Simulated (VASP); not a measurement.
## VOsC4N4: single point with PBE

VOsC4N4:

```
V Os C N
1.0
     5.80136    0.00000    0.00000
     0.00000    5.80136    0.00000
     0.00000    0.00000    5.80136
V Os C N
1 1 4 4
Direct
  0.00000 0.00000 0.00000
  0.50000 0.50000 0.50000
  0.19233 0.19233 0.19233
  0.19233 0.80767 0.80767
  0.80767 0.19233 0.80767
  0.80767 0.80767 0.19233
  0.31223 0.31223 0.31223
  0.31223 0.68777 0.68777
  0.68777 0.31223 0.68777
  0.68777 0.68777 0.31223
```

```yaml
Program: VASP 6.6.1
Task: single point
Functional: PBE
Potentials_or_basis: VASP PAW PBE potentials, release 64 (V_sv, Os, C, N)
Cutoff: 520 eV
k_mesh: 4 × 4 × 4
Occupations: gaussian, width 0.1 eV
Spin: collinear spin, ferrimagnetic start
Starting_moments: "[-2.0, 1.0, 0.0, 0.0, 0.0, 0.0, 0.0, 0.0, 0.0, 0.0] μB"
```

* Pressure: 0.4 GPa
* Largest force: 0.171 eV/Å
* Net moment: 0.00 μB per cell
* Valence electrons inside the program's atomic spheres: V 11.74; Os 7.65; C 2.56; N 3.88

Forces on the atoms (eV/Å):
```
V    0.000  0.000  0.000
Os   0.000  0.000  0.000
C   -0.099 -0.099 -0.099
C   -0.099  0.099  0.099
C    0.099 -0.099  0.099
C    0.099  0.099 -0.099
N   -0.026 -0.026 -0.026
N   -0.026  0.026  0.026
N    0.026 -0.026  0.026
N    0.026  0.026 -0.026
```

Levels at points of the mesh, in eV from the Fermi level:
Spin up:
```tsv
k point	band 25	band 26	band 27	band 28	band 29	band 30	band 31	band 32	band 33	band 34
(0.00, 0.00, 0.00)	-2.07	-2.07	-0.39	-0.39	-0.39	0.69	0.69	1.60	1.60	1.60
(0.50, 0.00, 0.00)	-1.79	-1.20	-0.90	-0.20	-0.20	-0.17	1.29	1.45	1.55	1.55
(0.50, 0.50, 0.00)	-1.65	-1.14	-0.95	-0.19	0.07	0.07	1.26	1.26	1.32	1.57
(0.50, 0.50, 0.50)	-1.92	-1.92	-0.06	-0.06	-0.06	0.71	0.71	1.47	1.47	1.47
```
Spin down:
| k point | band 27 | band 28 | band 29 | band 30 | band 31 | band 32 |
| --- | --- | --- | --- | --- | --- | --- |
| (0.00, 0.00, 0.00) | -0.39 | -0.39 | -0.39 | 0.69 | 0.69 | 1.60 |
| (0.50, 0.00, 0.00) | -0.90 | -0.20 | -0.20 | -0.17 | 1.29 | 1.45 |
| (0.50, 0.50, 0.00) | -0.95 | -0.19 | 0.07 | 0.07 | 1.26 | 1.26 |
| (0.50, 0.50, 0.50) | -0.06 | -0.06 | -0.06 | 0.71 | 0.71 | 1.47 |

It took 2.8 min on 1 thread of Intel(R) Xeon(R) 6975P-C (Granite Rapids) (shared host), peak memory 0.48 GiB.

Caveat: the moments typed at the start vanished in this run; spin-orbit coupling is left out, which moves the levels of the heavy elements. With open d or f shells a metallic result of PBE can be an artefact of self-interaction; +U or a hybrid may open a gap.
